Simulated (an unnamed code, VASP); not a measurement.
## One calculation of ZnO, two programs

```xyz
4
Lattice="3.2500 0.0000 0.0000 -1.6250 2.8146 0.0000 0.0000 0.0000 5.2050" Properties=species:S:1:pos:R:3 pbc="T T T"
Zn    0.0000    1.8764    0.0000
Zn    1.6250    0.9382    2.6025
O     0.0000    1.8764    1.9883
O     1.6250    0.9382    4.5908
```

Alike in both runs: task single point; functional LDA; k mesh 6 × 6 × 4; occupations gaussian, width 0.1 eV; no spin polarisation.

```csv
,VASP,unnamed code
version,VASP 6.6.1,unnamed code
potentials or method,"VASP PAW LDA potentials, release 64 (Zn, O), cutoff 520 eV","scalar-relativistic, plane waves, PAW"
valence electrons in the cell,36,36
```

```tsv
	VASP	unnamed code	unnamed code less VASP
gap on the k mesh at the Fermi level (eV)	0.74	0.73	-0.013
least direct gap on the mesh (eV)	0.74	0.73	-0.013
pressure (GPa)	-6.1	-7.1	-0.98
traceless stress, the component that is largest in VASP (GPa)	0.41	0.43	+0.016
rms of the force components (eV/Å)	0.022	0.021	-0.0008
```

LDA's correlation is that of Perdew and Zunger in VASP and of Perdew and Wang (1992) in the unnamed code. Atom by atom the forces differ by 0.001 eV/Å (rms over components).

Time and hardware:

- unnamed code: 0.45 s of wall time on 4 threads of an Intel Xeon 6975P-C (Granite Rapids), started by `dft run input.yaml --threads 4 --pin off --max-ram 10240MiB --backend cpu --events-out ev --progress --plain --runs-dir out`.

Each run was timed once on a shared host, so it is rough. A time includes anything else that the run computed. The unnamed code was a development build. These times show the scale of the cost.
